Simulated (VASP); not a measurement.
# HgTe (F-43m) in VASP: notebook

Runs on HgTe. Level: r2SCAN. Tasks: relaxation of cell and atoms.

Program: VASP 6.6.1. These are calculated values, not measurements. Logs are shortened: lines on timing, memory, paths and dates and some standing lists are left out, and cuts for length are marked.

### 1 The cell of the first run

It takes space group F-43m (No. 216, cubic). Conventional cell: a = 6.059 Å, b = 6.059 Å, c = 6.059 Å, α = 90.00°, β = 90.00°, γ = 90.00°. Within 3.5 Å of Hg (site symmetry -43m) lie 4 Te at 2.62 Å. Within 3.5 Å of Te (site symmetry -43m) lie 4 Hg at 2.62 Å.

### 2 Relaxation of cell and atoms, r2SCAN, target pressure 20 GPa, at which the enthalpy is minimised

The input, POSCAR:

```
HgTe
1.0
    0.0000000000      3.0294951719      3.0294951719
    3.0294951719      0.0000000000      3.0294951719
    3.0294951719      3.0294951719      0.0000000000
Hg Te
1 1
Direct
    0.0000000000      0.0000000000      0.0000000000
    0.2500000000      0.2500000000      0.2500000000
```

The input, INCAR.step1:

```
PREC     = Accurate       # precision mode
ENCUT    = 600            # plane-wave cutoff, eV
ISMEAR   = 0              # smearing method
SIGMA    = 0.1            # smearing width, eV
LREAL    = False          # projectors in reciprocal space
LASPH    = True           # aspherical terms in the spheres
NELM     = 80             # most SCF steps
GGA      = PE             # functional
ALGO     = Normal         # electronic algorithm
EDIFF    = 1E-4           # SCF threshold, eV
LWAVE    = True           # write WAVECAR
LCHARG   = False          # write CHGCAR
```

The input, INCAR.step2:

```
PREC     = Accurate       # precision mode
ENCUT    = 600            # plane-wave cutoff, eV
EDIFF    = 1E-6           # SCF threshold, eV
ISMEAR   = 0              # smearing method
SIGMA    = 0.1            # smearing width, eV
LREAL    = False          # projectors in reciprocal space
LASPH    = True           # aspherical terms in the spheres
NELM     = 80             # most SCF steps
ALGO     = Normal         # electronic algorithm
ISIF     = 3              # what is computed and relaxed
LWAVE    = False          # write WAVECAR
LCHARG   = False          # write CHGCAR
METAGGA  = R2SCAN         # meta-GGA
LMIXTAU  = True         
IBRION   = 2              # ionic algorithm
NSW      = 70             # ionic steps
EDIFFG   = -0.008         # ionic threshold
PSTRESS  = 200.0        
ISTART   = 1
```

The input, KPOINTS:

```
regular mesh
0
Gamma
  12 12 12
```

Potentials or basis: VASP PAW PBE potentials, release 64 (Hg, Te).

Launch:

```
cat potpaw_PBE.64/Hg/POTCAR potpaw_PBE.64/Te/POTCAR > POTCAR
cp INCAR.step1 INCAR
mpirun -np 1 vasp_std > vasp.out
cp INCAR.step2 INCAR
mpirun -np 1 vasp_std > vasp.out
```

OUTCAR:

```text
PREC = Accurate
   ENCUT = 600
   EDIFF = 1E-6
   ISMEAR = 0
   LREAL = False
   LASPH = True
   NELM = 80
   ISIF = 3
   METAGGA = R2SCAN
   IBRION = 2
   NSW = 70
   EDIFFG = -0.008
   PSTRESS = 200.0
   ISTART = 1

 ion  position               nearest neighbor table
   1  0.000  0.000  0.000-   2 2.62   2 2.62   2 2.62   2 2.62
   2  0.250  0.250  0.250-   1 2.62   1 2.62   1 2.62   1 2.62

  LATTYP: Found a face centered cubic cell.
 ALAT       =     6.0589903438

  Lattice vectors:

 A1 = (   0.0000000000,   3.0294951719,   3.0294951719)
 A2 = (   3.0294951719,   0.0000000000,   3.0294951719)
 A3 = (   3.0294951719,   3.0294951719,   0.0000000000)

Analysis of symmetry for initial positions (statically):
=====================================================================
 Subroutine PRICEL returns:
 Original cell was already a primitive cell.

 Routine SETGRP: Setting up the symmetry group for a
 face centered cubic supercell.

 Subroutine GETGRP returns: Found 24 space group operations
 (whereof 24 operations were pure point group operations)
 out of a pool of 48 trial point group operations.

The static configuration has the point symmetry T_d .

Analysis of symmetry for dynamics (positions and initial velocities):
=====================================================================
 Subroutine PRICEL returns:
 Original cell was already a primitive cell.

 Routine SETGRP: Setting up the symmetry group for a
 face centered cubic supercell.

 Subroutine GETGRP returns: Found 24 space group operations
 (whereof 24 operations were pure point group operations)
 out of a pool of 48 trial point group operations.

The dynamic configuration has the point symmetry T_d .

 Subroutine INISYM returns: Found 24 space group operations
 (whereof 24 operations are pure point group operations),
 and found     1 'primitive' translations

----------------------------------------------------------------------------------------

                                     Primitive cell

  volume of cell :      55.6084

  direct lattice vectors                    reciprocal lattice vectors
     0.000000000  3.029495172  3.029495172    -0.165044000  0.165044000  0.165044000
     3.029495172  0.000000000  3.029495172     0.165044000 -0.165044000  0.165044000
     3.029495172  3.029495172  0.000000000     0.165044000  0.165044000 -0.165044000

  length of vectors
     4.284353159  4.284353159  4.284353159     0.285864593  0.285864593  0.285864593

[... 101 lines left out ...]
  volume/ion in A,a.u.               =      27.80       187.63
  Fermi-wavevector in a.u.,A,eV,Ry     =   1.124049  2.124145 17.190785  1.263487
  Thomas-Fermi vector in A             =   2.260719
   LORBIT       =      0    0 simple, 1 ext, 2 COOP (PROOUT), +10 PAW based schemes
   METAGGA = R2SCAN    functional components
   LHFCALC =     F    Hartree Fock is set to
   AEXX    =    0.0000 exact exchange contribution
   IVDW    =     0    specifies the selected vdW correction
   LEPSILON=     F    determine dielectric tensor
   LRPA    =     F    only Hartree local field effects (RPA)
 conjugate gradient relaxation of ions
 non-spin polarized calculation
 Gauss-broadening in eV      SIGMA  =   0.10
  energy-cutoff  :      600.00
  volume of cell :       55.61
 maximum number of plane-waves:      1880
 NGX is ok and might be reduce to    36

--------------------------------------- Ionic step        1  -------------------------------------------

 number of electron      18.0000000 magnetization

 Free energy of the ion-electron system (eV)
  ---------------------------------------------------
  ext. energy  EPLUGINS =         0.00000000
  ---------------------------------------------------
  free energy    TOTEN  =       -74.46802274 eV

  energy without entropy =      -74.46795861  energy(sigma->0) =      -74.46799068

------------------------ aborting loop because EDIFF is reached ----------------------------------------

  FORCE on cell =-STRESS in cart. coord.  units (eV):
  Direction    XX          YY          ZZ          XY          YZ          ZX
  --------------------------------------------------------------------------------------
  -------------------------------------------------------------------------------------
  Total        6.3856801      6.3856801      6.3856801      0.0000000      0.0000000     -0.0000000
  in kB      183.9826842    183.9826842    183.9826842      0.0000000      0.0000000     -0.0000000
  external PRESSURE =     -16.0173158 kB  Pullay stress =     200.0000000 kB
[... 63 lines left out ...]
--------------------------------------- Ionic step        3  -------------------------------------------

 number of electron      18.0000002 magnetization

 Free energy of the ion-electron system (eV)
  ---------------------------------------------------
  ext. energy  EPLUGINS =         0.00000000
  ---------------------------------------------------
  free energy    TOTEN  =       -74.38329796 eV

  energy without entropy =      -74.38325202  energy(sigma->0) =      -74.38327499

 E-fermi :   5.5475     XC(G=0): -10.3585

 val. band max:        5.4315624146   @ k =   0.0000   0.0000   0.0000
 cond. band min:       5.6194045711   @ k =   0.0000   0.0000   0.0000
 fundamental gap:      0.1878421565
 Fermi energy:         5.5474949495

 k-point     1 :       0.0000    0.0000    0.0000
  band No.  band energies     occupation
      1      -8.8535      2.00000
      2      -3.7572      2.00000
      3      -3.7572      2.00000
      4      -3.7572      2.00000
      5      -2.8789      2.00000
      6      -2.8789      2.00000
      7       5.4316      1.89890
      8       5.4316      1.89890
      9       5.4316      1.89890
     10       5.6194      0.30917
     11       9.4577      0.00000
     12       9.4577      0.00000
     13       9.4577      0.00000
[... 354 lines left out ...]
  band No.  band energies     occupation
      1      -7.8593      2.00000
      2      -3.5352      2.00000
      3      -3.4794      2.00000
      4      -2.9335      2.00000
      5      -2.8632      2.00000
      6      -2.4700      2.00000
      7      -1.4917      2.00000
      8       2.3359      2.00000
      9       3.5255      2.00000
     10       7.6616      0.00000
     11       9.8939      0.00000
     12      11.2100      0.00000
     13      13.0727      0.00000

 [... further k-points ...]

------------------------ aborting loop because EDIFF is reached ----------------------------------------

  FORCE on cell =-STRESS in cart. coord.  units (eV):
  Direction    XX          YY          ZZ          XY          YZ          ZX
  --------------------------------------------------------------------------------------
  -------------------------------------------------------------------------------------
  Total        6.8500131      6.8500131      6.8500131      0.0000000      0.0000000      0.0000000
  in kB      199.9052154    199.9052154    199.9052154      0.0000000      0.0000000      0.0000000
  external PRESSURE =      -0.0947846 kB  Pullay stress =     200.0000000 kB
[... 21 lines left out ...]
  energy  without entropy=      -74.3832520187  energy(sigma->0) =      -74.38327499

  enthalpy is  TOTEN    =       -67.5300369703 eV   P V=        6.8532609946

 reached required accuracy - stopping structural energy minimisation
```

OUTCAR.step1:

```text
PREC = Accurate
   ENCUT = 600
   ISMEAR = 0
   LREAL = False
   LASPH = True
[... 606 lines left out ...]
      0.00000      0.00000      0.00000        -0.000000     -0.000000     -0.000000
      1.51475      1.51475      1.51475         0.000000      0.000000      0.000000
 -----------------------------------------------------------------------------------
    total drift:                               -0.000000     -0.000000     -0.000000

  FREE ENERGIE OF THE ION-ELECTRON SYSTEM (eV)
  ---------------------------------------------------
  free  energy   TOTEN  =        -2.8075189201 eV

  energy  without entropy=       -2.8074002499  energy(sigma->0) =       -2.80745959
```

It took 5.9 min on 1 thread of Intel Xeon Platinum 8488C (Sapphire Rapids), shared host; peak memory 0.27 GiB.

Results:

- Free energy: -74.3833 eV
- Relaxed volume: 27.45 Å³/atom
- Relaxed cell: a = 4.266 Å, b = 4.266 Å, c = 4.266 Å, α = 60.00°, β = 60.00°, γ = 60.00°
- Space group after relaxing (to 0.1 Å): F-43m (No. 216)
- Energy change on relaxing (the run minimises the enthalpy): +42.4 meV/atom
- Ionic steps: 3
- Pressure after relaxing: 20.0 GPa
- Band gap on the k mesh: 0.19 eV

The path:
```csv
step,energy change (eV),largest force (eV/Å),pressure (GPa),volume (Å³)
1,0.0000,0.0000,18.40,55.61
2,0.2889,0.0000,23.75,53.40
3,0.0847,0.0000,19.99,54.90
```

Final structure:
```
Hg Te
1.0
     0.00000    3.01659    3.01659
     3.01659    0.00000    3.01659
     3.01659    3.01659    0.00000
Hg Te
1 1
Direct
  0.00000 0.00000 0.00000
  0.25000 0.25000 0.25000
```

Levels at points of the mesh, in eV from the valence-band top:
```
           k point  band 5  band 6  band 7  band 8  band 9  band 10  band 11  band 12  band 13
(0.00, 0.00, 0.00)   -8.31   -8.31    0.00    0.00    0.00     0.19     4.03     4.03     4.03
(0.50, 0.00, 0.00)   -8.27   -7.85   -7.31   -1.54   -1.54     0.96     5.05     5.05     6.84
(0.50, 0.50, 0.00)   -8.21   -7.55   -6.92   -3.46   -3.46     1.83     2.13     9.71    10.28
```

Caveat: the cell is relaxed towards a set pressure, so the run minimises the enthalpy, not the energy; the PAW data sets were made with another functional, which shifts forces and pressure a little; spin-orbit coupling is left out, which moves the levels of the heavy elements.

### 3 Relaxation of cell and atoms, r2SCAN, target pressure 10 GPa, at which the enthalpy is minimised

This run uses another cell than the first one, of 29.87 Å³/atom.

The input, POSCAR:

```
HgTe
1.0
    0.0000000000      3.1029099783      3.1029099783
    3.1029099783      0.0000000000      3.1029099783
    3.1029099783      3.1029099783      0.0000000000
Hg Te
1 1
Direct
    0.0000000000      0.0000000000      0.0000000000
    0.2500000000      0.2500000000      0.2500000000
```

The input, INCAR.step1:

```
SYSTEM = HgTe
PREC = Accurate
ENCUT = 600
ISMEAR = 0
SIGMA = 0.1
LREAL = .False.
LASPH = .True.
NELM = 80
GGA = PE
ALGO = Normal
EDIFF = 1E-4
LWAVE = .True.
LCHARG = .False.
```

The input, INCAR.step2:

```
SYSTEM = HgTe
PREC = Accurate
ENCUT = 600
EDIFF = 1E-6
ISMEAR = 0
SIGMA = 0.1
LREAL = .False.
LASPH = .True.
NELM = 80
ALGO = Normal
ISIF = 3
LWAVE = .False.
LCHARG = .False.
METAGGA = R2SCAN
LMIXTAU = .True.
IBRION = 2
NSW = 70
EDIFFG = -0.008
PSTRESS = 100.0
ISTART = 1
```

The input, KPOINTS:

```
Automatic mesh
0
Gamma
  12 12 12
  0 0 0
```

Potentials or basis: VASP PAW PBE potentials, release 64 (Hg, Te).

Launch:

```
cat potpaw_PBE.64/Hg/POTCAR potpaw_PBE.64/Te/POTCAR > POTCAR
cp INCAR.step1 INCAR
mpirun -np 1 vasp_std > vasp.out
cp INCAR.step2 INCAR
mpirun -np 1 vasp_std > vasp.out
```

Wall time 6.3 min (1 thread of Intel Xeon Platinum 8488C (Sapphire Rapids), shared host); peak memory 0.28 GiB.

The run converged. Its results:

* Free energy: -74.8787 eV
* Relaxed volume: 30.17 Å³/atom
* Relaxed cell: a = 4.402 Å, b = 4.402 Å, c = 4.402 Å, α = 60.00°, β = 60.00°, γ = 60.00°
* Space group after relaxing (to 0.1 Å): F-43m (No. 216)
* Energy change on relaxing (the run minimises the enthalpy): -19.1 meV/atom
* Ionic steps: 3
* Pressure after relaxing: 10.0 GPa
* Band gap on the k mesh: zero (filled and empty bands touch)

The path:
| step | energy change (eV) | largest force (eV/Å) | pressure (GPa) | volume (Å³) |
| --- | --- | --- | --- | --- |
| 1 | 0.0000 | 0.0000 | 10.87 | 59.75 |
| 2 | -0.0864 | 0.0000 | 8.86 | 61.16 |
| 3 | -0.0382 | 0.0000 | 10.01 | 60.34 |

Final structure:
```
Hg Te
1.0
     0.00000    3.11304    3.11304
     3.11304    0.00000    3.11304
     3.11304    3.11304    0.00000
Hg Te
1 1
Direct
  0.00000 0.00000 0.00000
  0.25000 0.25000 0.25000
```

Levels at points of the mesh, in eV from the Fermi level:
```csv
k point,band 5,band 6,band 7,band 8,band 9,band 10,band 11,band 12,band 13
"(0.00, 0.00, 0.00)",-7.73,-7.73,-0.14,-0.05,-0.05,-0.05,4.25,4.25,4.25
"(0.50, 0.00, 0.00)",-7.70,-7.33,-6.55,-1.33,-1.33,0.92,5.17,5.17,7.01
"(0.50, 0.50, 0.00)",-7.64,-7.10,-6.33,-2.96,-2.96,1.94,2.37,9.18,9.86
```

Caveat: the cell is relaxed towards a set pressure, so the run minimises the enthalpy, not the energy; semilocal functionals underestimate gaps, and a narrow one can read as zero; the PAW data sets were made with another functional, which shifts forces and pressure a little; spin-orbit coupling is left out, which moves the levels of the heavy elements.

The gap in the log of VASP goes by the Fermi energy; the results here count the filled bands.